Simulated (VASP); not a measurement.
A run of VASP 6.6.1:

File POSCAR:

```
WS2
1.0
    3.2015153608      0.0000000000      0.0000000000
   -1.6007576804      2.7725936331      0.0000000000
    0.0000000000      0.0000000000     24.5400000000
S W
2 1
Direct
    0.6666666667      0.3333333333      0.2958332840
    0.6666666667      0.3333333333      0.4223336805
    0.3333333333      0.6666666667      0.3590815455
```

File INCAR.step1:

```
ALGO = Normal ; DIPOL = 0.5 0.5 0.359
EDIFF = 1E-5 ; ENCUT = 440
GGA = PE ; GGA_COMPAT = False
IDIPOL = 3 ; ISMEAR = 0
LASPH = True ; LCHARG = False
LDIPOL = True ; LREAL = False
LWAVE = True ; NBANDS = 20
NELM = 120 ; NELMDL = -8
PREC = Accurate ; SIGMA = 0.04
```

File INCAR.step2:

```
ALGO = Normal ; BPARAM = 11.95
CPARAM = 0.0093 ; DIPOL = 0.5 0.5 0.359
EDIFF = 1E-6 ; ENCUT = 440
GGA_COMPAT = False ; IDIPOL = 3
ISIF = 2 ; ISMEAR = 0
ISTART = 1 ; IVDW_NL = 2
LASPH = True ; LCHARG = False
LDIPOL = True ; LMIXTAU = True
LREAL = False ; LUSE_VDW = True
LWAVE = False ; METAGGA = R2SCAN
NBANDS = 20 ; NELM = 120
PREC = Accurate ; SIGMA = 0.04
```

The input KPOINTS:

```
k-points
0
Gamma
  12 12 1
```

Potentials or basis: VASP PAW PBE potentials, release 64 (S, W_sv).

Command:

```console
$ cat potpaw_PBE.64/S/POTCAR potpaw_PBE.64/W_sv/POTCAR > POTCAR
$ cp INCAR.step1 INCAR
$ mpirun -np 1 vasp_std > vasp.out
$ cp INCAR.step2 INCAR
$ mpirun -np 1 vasp_std > vasp.out
```

Hardware: 1 thread of Intel Xeon 8481C, on a shared host.

How long does it take, and how much memory?

Run time: 9.6 min on 1 thread of Intel Xeon 8481C, with other jobs on the host, peak memory 0.7 GiB. Counts: k points 19.
